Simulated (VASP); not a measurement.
Crystal: LuSi2Au2.

```
Au Lu Si
1.0
     0.00000    4.24920    0.00000
     4.24920    0.00000    0.00000
     2.12460    2.12460   -4.93717
Au Lu Si
2 1 2
Cartesian
  2.1246 4.2492 -2.4686
  4.2492 2.1246 -2.4686
  0.0000 0.0000 0.0000
  2.1246 2.1246 -1.2343
  4.2492 4.2492 -3.7029
```

Base run:

```yaml
Program: VASP 6.6.1
Functional: PBE
Potentials_or_basis: VASP PAW PBE potentials, release 64 (Au, Lu, Si)
Cutoff: 600 eV
k_mesh: 5 × 5 × 5
Occupations: fermi-dirac, width 0.1 eV
Spin: no spin polarisation
```

Its results: band gap on the k mesh zero (an odd number of electrons rules out a gap without spin polarisation); pressure 6.5 GPa; largest force 2.322 eV/Å.

Task: The run is repeated on the same cell with these changes: functional from PBE to PBEsol; hubbard terms from none to Au d U = 5.0 eV. What comes out?

Result: Band gap on the k mesh zero (an odd number of electrons rules out a gap without spin polarisation); pressure -0.1 GPa; largest force 1.968 eV/Å.

Several settings changed at once.

Caveats: spin-orbit coupling is left out, which moves the levels of the heavy elements; the stress differs along the axes, from 2 to 9 GPa (at least some runs); forces of over 1 eV/Å act on the atoms, so gaps and moduli don't describe the material at rest (at least some runs); the PAW data sets were made with another functional, which shifts forces and pressure a little (at least some runs); U without spin polarisation on a metal has little footing (at least some runs); the U is typed as a test and isn't derived for this compound (at least some runs).

Wall time of the runs with 5 atoms in the input: PBEsol+U single point, 57 s; PBE single point, 70 s. They ran on one MPI rank of Intel Xeon 8481C. Launch command: `mpirun -np 1 vasp_std > vasp.out`. Each time covers all that its run computed. The hosts were shared with other jobs, which can slow a run.
